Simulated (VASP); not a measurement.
# BP (F-43m) in VASP: a series of runs

BP is run at these levels: LDA; tasks: vibrations by perturbation theory.

Program: VASP 6.6.1. These are calculated values, not measurements. Logs are shortened: lines on timing, memory, paths and dates and some standing lists are left out, and cuts for length are marked.

### Step 1. The cell of the first run

It takes space group F-43m (No. 216, cubic). Conventional cell: a = 4.535 Å, b = 4.535 Å, c = 4.535 Å, α = 90.00°, β = 90.00°, γ = 90.00°. B (site symmetry -43m) has 4 P at 1.96 Å within 2.6 Å. P (site symmetry -43m) has 4 B at 1.96 Å within 2.6 Å.

### Step 2. Vibrations by perturbation theory, LDA

Input file INCAR:

```
PREC = Accurate
ENCUT = 500
EDIFF = 1E-8
ISMEAR = 0
SIGMA = 0.01
LREAL = F
LASPH = T
NELM = 120
ALGO = Normal
ISIF = 2
LWAVE = F
LCHARG = F
GGA = CA
NBANDS = 11
IBRION = 8
NSW = 1
LEPSILON = T
GGA_COMPAT = F
```

Input file KPOINTS:

```
Automatic mesh
0
Gamma
  3 3 3
```

Input file POSCAR:

```
BP
1.0
    0.0000000000      2.2675000000      2.2675000000
    2.2675000000      0.0000000000      2.2675000000
    2.2675000000      2.2675000000      0.0000000000
B P
1 1
Direct
    0.0000000000      0.0000000000      0.0000000000
    0.2500000000      0.2500000000      0.2500000000
```

Potentials or basis: VASP PAW LDA potentials, release 64 (B, P).

Run with:

```
$ cat potpaw_LDA.64/B/POTCAR potpaw_LDA.64/P/POTCAR > POTCAR
$ mpirun -np 1 vasp_std > vasp.out
```

OUTCAR:

```text
PREC = Accurate
   ENCUT = 500
   EDIFF = 1E-8
   ISMEAR = 0
   LREAL = F
   LASPH = T
   NELM = 120
   ISIF = 2
   GGA = CA
   IBRION = 8
   NSW = 1
   LEPSILON = T

 ion  position               nearest neighbor table
   1  0.000  0.000  0.000-   2 1.96   2 1.96   2 1.96   2 1.96
   2  0.250  0.250  0.250-   1 1.96   1 1.96   1 1.96   1 1.96

  LATTYP: Found a face centered cubic cell.
 ALAT       =     4.5350000000

  Lattice vectors:

 A1 = (   0.0000000000,   2.2675000000,   2.2675000000)
 A2 = (   2.2675000000,   0.0000000000,   2.2675000000)
 A3 = (   2.2675000000,   2.2675000000,   0.0000000000)

Analysis of symmetry for initial positions (statically):
=====================================================================
 Subroutine PRICEL returns:
 Original cell was already a primitive cell.

 Routine SETGRP: Setting up the symmetry group for a
 face centered cubic supercell.

 Subroutine GETGRP returns: Found 24 space group operations
 (whereof 24 operations were pure point group operations)
 out of a pool of 48 trial point group operations.

The static configuration has the point symmetry T_d .

Analysis of symmetry for dynamics (positions and initial velocities):
=====================================================================
 Subroutine PRICEL returns:
 Original cell was already a primitive cell.

 Routine SETGRP: Setting up the symmetry group for a
 face centered cubic supercell.

 Subroutine GETGRP returns: Found 24 space group operations
 (whereof 24 operations were pure point group operations)
 out of a pool of 48 trial point group operations.

The dynamic configuration has the point symmetry T_d .

 Subroutine INISYM returns: Found 24 space group operations
 (whereof 24 operations are pure point group operations),
 and found     1 'primitive' translations

----------------------------------------------------------------------------------------
[... 263 lines left out ...]
     0.00000  0.01789 -6.01193
     0.00000 -6.01193  0.01789

 MACROSCOPIC STATIC DIELECTRIC TENSOR (including local field effects in DFT)
 ------------------------------------------------------
          18.563072    -0.000000    -0.000000
          -0.000000    18.563072     0.000000
          -0.000000    -0.000000    18.563072
 ------------------------------------------------------

 PIEZOELECTRIC TENSOR (including local field effects)  for field in x, y, z        (e  Angst)
          XX          YY          ZZ          XY          YZ          ZX
  --------------------------------------------------------------------------------
  x    -0.00000     0.00000     0.00000     0.00000     0.03208    -0.00000
  y     0.00000     0.00000     0.00000    -0.00000     0.00000     0.03208
  z     0.00000     0.00000     0.00000     0.03208     0.00000     0.00000

 PIEZOELECTRIC TENSOR (including local field effects)  for field in x, y, z        (C/m^2)
          XX          YY          ZZ          XY          YZ          ZX
  --------------------------------------------------------------------------------
  x    -0.00000     0.00000     0.00000     0.00000     0.02205    -0.00000
  y     0.00000     0.00000     0.00000    -0.00000     0.00000     0.02205
  z     0.00000     0.00000     0.00000     0.02205     0.00000     0.00000

 BORN EFFECTIVE CHARGES (including local field effects) (in |e|, cummulative output)
 ---------------------------------------------------------------------------------
 ion    1
    1    -0.33065     0.00000    -0.00000
    2     0.00000    -0.33065    -0.00000
    3     0.00000     0.00000    -0.33065
 ion    2
    1     0.33065    -0.00000     0.00000
    2     0.00000     0.33065     0.00000
    3    -0.00000    -0.00000     0.33065

 INTERNAL STRAIN TENSOR FOR ION    2 for displacements in x,y,z  (eV/Angst):
          X           Y           Z          XY          YZ          ZX
  --------------------------------------------------------------------------------
  x    -0.00000     0.00000     0.00000    -0.00000    -6.01193     0.00000
  y     0.00000    -0.00000     0.00000     0.00000    -0.00000    -6.01193
  z     0.00000     0.00000    -0.00000    -6.01193     0.00000    -0.00000

 SECOND DERIVATIVES (NOT SYMMETRIZED)
 ------------------------------------
               1X          1Y          1Z          2X          2Y          2Z
  1X   -20.815955    0.000000    0.000000   20.815955    0.000000    0.000000
  1Y     0.000000  -20.815955    0.000000    0.000000   20.815955    0.000000
  1Z     0.000000    0.000000  -20.815955    0.000000    0.000000   20.815955
  2X    20.825018    0.000000    0.000000  -20.825018    0.000000    0.000000
  2Y     0.000000   20.825018    0.000000    0.000000  -20.825018    0.000000
  2Z     0.000000    0.000000   20.825018    0.000000    0.000000  -20.825018

 Eigenvectors and eigenvalues of the dynamical matrix
 ----------------------------------------------------

   1 f  =   25.197182 THz   158.318566 2PiTHz  840.487536 cm-1   104.207126 meV
             X         Y         Z           dx          dy          dz
      0.000000  0.000000  0.000000    -0.860922    0.000000    0.000000
      1.133750  1.133750  1.133750     0.508736    0.000000    0.000000
[... 21 lines left out ...]
   6 f/i=    0.002402 THz     0.015091 2PiTHz    0.080114 cm-1     0.009933 meV
             X         Y         Z           dx          dy          dz
      0.000000  0.000000  0.000000     0.000000   -0.508736    0.000000
      1.133750  1.133750  1.133750     0.000000   -0.860922    0.000000

--------------------------------------------------------------------------------------------------------

 MACROSCOPIC STATIC DIELECTRIC TENSOR IONIC CONTRIBUTION
 ------------------------------------------------------
           0.040752    -0.000000    -0.000000
          -0.000000     0.040752    -0.000000
          -0.000000    -0.000000     0.040752
 ------------------------------------------------------

 ELASTIC MODULI CONTR FROM IONIC RELAXATION (kBar)
 Direction    XX          YY          ZZ          XY          YZ          ZX
 --------------------------------------------------------------------------------
 XX          -0.0000     -0.0000     -0.0000     -0.0000     -0.0000     -0.0000
 YY          -0.0000     -0.0000     -0.0000     -0.0000     -0.0000     -0.0000
 ZZ          -0.0000     -0.0000     -0.0000     -0.0000     -0.0000     -0.0000
 XY          -0.0000     -0.0000     -0.0000   -128.4377     -0.0000     -0.0000
 YZ          -0.0000     -0.0000     -0.0000     -0.0000   -128.4377      0.0000
 ZX          -0.0000     -0.0000     -0.0000     -0.0000      0.0000   -128.4377
 --------------------------------------------------------------------------------

 PIEZOELECTRIC TENSOR IONIC CONTR  for field in x, y, z        (C/m^2)
          XX          YY          ZZ          XY          YZ          ZX
  --------------------------------------------------------------------------------
  x    -0.00000    -0.00000    -0.00000    -0.00000    -0.06808     0.00000
  y    -0.00000    -0.00000    -0.00000    -0.00000    -0.00000    -0.06808
  z    -0.00000    -0.00000    -0.00000    -0.06808     0.00000    -0.00000
```

OSZICAR:

```text
N       E                     dE             d eps       ncg     rms          rms(c)
DAV:   1     0.931671035220E+01    0.93167E+01   -0.38132E+03    88   0.611E+02
DAV:   2    -0.141712110791E+02   -0.23488E+02   -0.22984E+02   114   0.116E+02
DAV:   3    -0.147177612316E+02   -0.54655E+00   -0.54548E+00   109   0.157E+01
[... 142 lines left out ...]
RMM:   8    -0.415882028444E-01    0.48132E-06   -0.28225E-07   296   0.507E-05    0.444E-05
RMM:   9    -0.415881445123E-01    0.58332E-07   -0.27868E-07   301   0.153E-05    0.520E-06
RMM:  10    -0.415880863316E-01    0.58181E-07    0.29033E-07   304   0.365E-06    0.343E-06
RMM:  11    -0.415880972309E-01   -0.10899E-07    0.15034E-07   249   0.141E-06    0.508E-07
RMM:  12    -0.415881145081E-01   -0.17277E-07    0.00000E+00   126   0.460E-07    0.118E-07
RMM:  13    -0.415881146589E-01   -0.15079E-09    0.00000E+00    80   0.443E-07    0.185E-08
 Linear response finished
```

stdout:

```text
POSCAR found type information on POSCAR B P
 POSCAR found :  2 types and       2 ions
 scaLAPACK will be used
 LDA part: xc-table for (Slater(with rela. corr.)+CA(PZ))
 , standard interpolation
 POSCAR, INCAR and KPOINTS ok, starting setup
 FFT: planning ... GRIDC
 FFT: planning ... GRID_SOFT
 FFT: planning ... GRID
[... 24 lines left out ...]
 Linear response to external field, progress :
  Direction:   3
 dielectric tensor                  component  3 :     2.768     3.618    18.563
 Linear response DOF=           2
 Linear response progress:
 first order change of Fermi-energy   0.81530E-04
 force on displaced ion       1 direction 1 : -20.816   0.000   0.000
 Born effective charge ion    1 direction 1 :  -2.152   0.000   0.000
 Linear response progress:
 first order change of Fermi-energy   0.63563E-04
 force on displaced ion       2 direction 1 : -20.825   0.000   0.000
 Born effective charge ion    2 direction 1 :  -1.495   0.000   0.000
 Born effective charges drift removed
 Linear response finished
```

Wall time 18 s (1 thread of Intel Xeon 8481C, shared host); peak memory 0.13 GiB.

What came out:

* Electronic dielectric tensor (diagonal): 18.56
* Born charges (mean of the diagonal): B -0.33; P +0.33 e
* Highest phonon frequency at Γ, LO-TO splitting left out: 840 cm⁻¹

Phonon frequencies in cm⁻¹ (negative: imaginary):
```
              q point        frequencies
(0.000, 0.000, 0.000)  0 0 0 840 840 840
```

Electronic dielectric tensor:
```
18.56  0.00  0.00
 0.00 18.56  0.00
 0.00  0.00 18.56
```

Born effective charge tensors (e):
atom 1, B
```
-0.33  0.00  0.00
 0.00 -0.33  0.00
 0.00  0.00 -0.33
```
atom 2, P
```
0.33 0.00 0.00
0.00 0.33 0.00
0.00 0.00 0.33
```

Caveat: the k points lie up to 0.80 Å⁻¹ apart; the cell stands under pressure or tension, which shifts response properties.

### Step 3. Vibrations by perturbation theory, LDA

Input file INCAR:

```
SYSTEM = BP
  PREC = Accurate
  ENCUT = 500
  EDIFF = 1E-8
  ISMEAR = 0
  SIGMA = 0.01
  LREAL = .FALSE.
  LASPH = .TRUE.
  NELM = 120
  ALGO = Normal
  ISIF = 2
  LWAVE = .FALSE.
  LCHARG = .FALSE.
  GGA = CA
  IBRION = 8
  NSW = 1
  LEPSILON = .TRUE.
  GGA_COMPAT = .FALSE.
```

Input file KPOINTS:

```
Automatic mesh
0
G
  10 10 10
  0 0 0
```

POSCAR is that of step 2.

Potentials or basis: VASP PAW LDA potentials, release 64 (B, P).

Run with:

```
$ cat potpaw_LDA.64/B/POTCAR potpaw_LDA.64/P/POTCAR > POTCAR
$ mpirun -np 1 vasp_std > vasp.out
```

OUTCAR:

```text
SYSTEM = BP
   PREC = Accurate
   ENCUT = 500
   EDIFF = 1E-8
   ISMEAR = 0
   LREAL = .FALSE.
   LASPH = .TRUE.
   NELM = 120
   ISIF = 2
   GGA = CA
   IBRION = 8
   NSW = 1
   LEPSILON = .TRUE.

 ion  position               nearest neighbor table
   1  0.000  0.000  0.000-   2 1.96   2 1.96   2 1.96   2 1.96
   2  0.250  0.250  0.250-   1 1.96   1 1.96   1 1.96   1 1.96

  LATTYP: Found a face centered cubic cell.
 ALAT       =     4.5350000000

  Lattice vectors:

 A1 = (   0.0000000000,   2.2675000000,   2.2675000000)
 A2 = (   2.2675000000,   0.0000000000,   2.2675000000)
 A3 = (   2.2675000000,   2.2675000000,   0.0000000000)

Analysis of symmetry for initial positions (statically):
[... 566 lines left out ...]
  z     0.00000     0.00000     0.00000    -6.26372     0.00000     0.00000

 SECOND DERIVATIVES (NOT SYMMETRIZED)
 ------------------------------------
               1X          1Y          1Z          2X          2Y          2Z
  1X   -18.622884    0.000000    0.000000   18.622884    0.000000    0.000000
  1Y     0.000000  -18.622884    0.000000    0.000000   18.622884    0.000000
  1Z     0.000000    0.000000  -18.622884    0.000000    0.000000   18.622884
  2X    18.627602    0.000000    0.000000  -18.627602    0.000000    0.000000
  2Y     0.000000   18.627602    0.000000    0.000000  -18.627602    0.000000
  2Z     0.000000    0.000000   18.627602    0.000000    0.000000  -18.627602

 Eigenvectors and eigenvalues of the dynamical matrix
 ----------------------------------------------------

   1 f  =   23.832360 THz   149.743134 2PiTHz  794.961958 cm-1    98.562677 meV
             X         Y         Z           dx          dy          dz
      0.000000  0.000000  0.000000    -0.000000   -0.000000   -0.860943
      1.133750  1.133750  1.133750     0.000000   -0.000000    0.508702
[... 21 lines left out ...]
   6 f/i=    0.001322 THz     0.008306 2PiTHz    0.044098 cm-1     0.005467 meV
             X         Y         Z           dx          dy          dz
      0.000000  0.000000  0.000000     0.144155   -0.364808    0.323902
      1.133750  1.133750  1.133750     0.243973   -0.617412    0.548181

--------------------------------------------------------------------------------------------------------

 MACROSCOPIC STATIC DIELECTRIC TENSOR IONIC CONTRIBUTION
 ------------------------------------------------------
           0.116116     0.000000    -0.000000
           0.000000     0.116116     0.000000
          -0.000000     0.000000     0.116116
 ------------------------------------------------------

 ELASTIC MODULI CONTR FROM IONIC RELAXATION (kBar)
 Direction    XX          YY          ZZ          XY          YZ          ZX
 --------------------------------------------------------------------------------
 XX          -0.0000      0.0000      0.0000      0.0000      0.0000      0.0000
 YY           0.0000     -0.0000      0.0000      0.0000      0.0000     -0.0000
 ZZ           0.0000      0.0000     -0.0000      0.0000      0.0000      0.0000
 XY           0.0000      0.0000      0.0000   -154.4893      0.0000      0.0000
 YZ           0.0000      0.0000      0.0000      0.0000   -154.4893      0.0000
 ZX           0.0000     -0.0000      0.0000      0.0000      0.0000   -154.4893
 --------------------------------------------------------------------------------

 PIEZOELECTRIC TENSOR IONIC CONTR  for field in x, y, z        (C/m^2)
          XX          YY          ZZ          XY          YZ          ZX
  --------------------------------------------------------------------------------
  x     0.00000     0.00000    -0.00000     0.00000    -0.12603     0.00000
  y     0.00000    -0.00000     0.00000    -0.00000    -0.00000    -0.12603
  z    -0.00000    -0.00000     0.00000    -0.12603     0.00000    -0.00000
```

stdout:

```text
POSCAR found type information on POSCAR B P
 POSCAR found :  2 types and       2 ions
 scaLAPACK will be used
 LDA part: xc-table for (Slater(with rela. corr.)+CA(PZ))
 , standard interpolation
 POSCAR, INCAR and KPOINTS ok, starting setup
 FFT: planning ... GRIDC
 FFT: planning ... GRID_SOFT
 FFT: planning ... GRID
[... 24 lines left out ...]
 Linear response to external field, progress :
  Direction:   3
 dielectric tensor                  component  3 :     1.621     2.082     9.293
 Linear response DOF=           2
 Linear response progress:
 first order change of Fermi-energy   0.12591E-03
 force on displaced ion       1 direction 1 : -18.623   0.000   0.000
 Born effective charge ion    1 direction 1 :  -0.535   0.000   0.000
 Linear response progress:
 first order change of Fermi-energy   0.98288E-04
 force on displaced ion       2 direction 1 : -18.628   0.000   0.000
 Born effective charge ion    2 direction 1 :   0.517   0.000   0.000
 Born effective charges drift removed
 Linear response finished
```

Wall time 2.5 min (1 thread of Intel Xeon 8481C, shared host); peak memory 0.19 GiB.

Results:

```
Electronic dielectric tensor (diagonal)                 : 9.29
Born charges (mean of the diagonal)                     : B -0.53; P +0.53 e
Highest phonon frequency at Γ, LO-TO splitting left out : 795 cm⁻¹
```

Phonon frequencies in cm⁻¹ (negative: imaginary):
```
              q point        frequencies
(0.000, 0.000, 0.000)  0 0 0 795 795 795
```

Electronic dielectric tensor:
```
9.29 0.00 0.00
0.00 9.29 0.00
0.00 0.00 9.29
```

Born effective charge tensors (e):
atom 1, B
```
-0.53  0.00  0.00
 0.00 -0.53  0.00
 0.00  0.00 -0.53
```
atom 2, P
```
0.53 0.00 0.00
0.00 0.53 0.00
0.00 0.00 0.53
```

Caveat: the cell stands under pressure or tension, which shifts response properties.

[end of part 1 of 2]
